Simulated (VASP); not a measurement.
The system is SnSe2.

```
Sn Se
1.0
     3.84056    0.00000    0.00000
    -1.92028    3.32602    0.00000
     0.00000    0.00000    6.91611
Sn Se
1 2
Cartesian
  0.0000 0.0000 0.0000
  1.9203 1.1087 5.3102
  0.0000 2.2173 1.6059
```

This cell differs from its parent crystal: strain along c alone, the other axes held: +6.0 %.

| Property | Result |
| --- | --- |
| Program | VASP 6.6.1 |
| Task | relaxation of the atoms |
| Functional | r2SCAN |
| Potentials or basis | VASP PAW PBE potentials, release 64 (Sn_d, Se) |
| Cutoff | 520 eV |
| k mesh | 12 × 12 × 4 |
| Occupations | gaussian, width 0.02 eV |
| Spin | no spin polarisation |

At the start: pressure -1.2 GPa; volume 29.45 Å³/atom.

**Question.** How do energy, volume and symmetry change on relaxing?

**Answer.** Over 4 steps the energy falls by 2.7 meV/atom at a fixed cell; space group P-3m1 (No. 164, to 0.1 Å) before and after.

The path:
| step | energy change (eV) | largest force (eV/Å) | pressure (GPa) |
| --- | --- | --- | --- |
| 1 | 0.0000 | 0.2821 | -1.22 |
| 2 | -0.0059 | 0.1495 | -0.78 |
| 3 | -0.0082 | 0.0102 | -0.31 |
| 4 | -0.0082 | 0.0002 | -0.28 |

Final structure:
```cif
data_structure
_symmetry_space_group_name_H-M 'P 1'
_symmetry_Int_Tables_number 1
_cell_length_a 3.8406
_cell_length_b 3.8406
_cell_length_c 6.9161
_cell_angle_alpha 90.000
_cell_angle_beta 90.000
_cell_angle_gamma 120.000
_cell_volume 88.34
loop_
_atom_site_label
_atom_site_type_symbol
_atom_site_fract_x
_atom_site_fract_y
_atom_site_fract_z
_atom_site_occupancy
Sn1 Sn 0.00000 0.00000 0.00000 1
Se1 Se 0.66667 0.33333 0.77195 1
Se2 Se 0.33333 0.66667 0.22805 1
```

Caveat: the cell differs from its parent crystal (strain along c alone, the other axes held: +6.0 %); the PAW data sets were made with another functional, which shifts forces and pressure a little.

Timing: the r2SCAN relaxation behind this (3 atoms in its input) took 7.9 min on 4 MPI ranks of AMD EPYC 9755. Launch command: `mpirun -np 4 vasp_std > vasp.out`. The host was shared with other jobs.
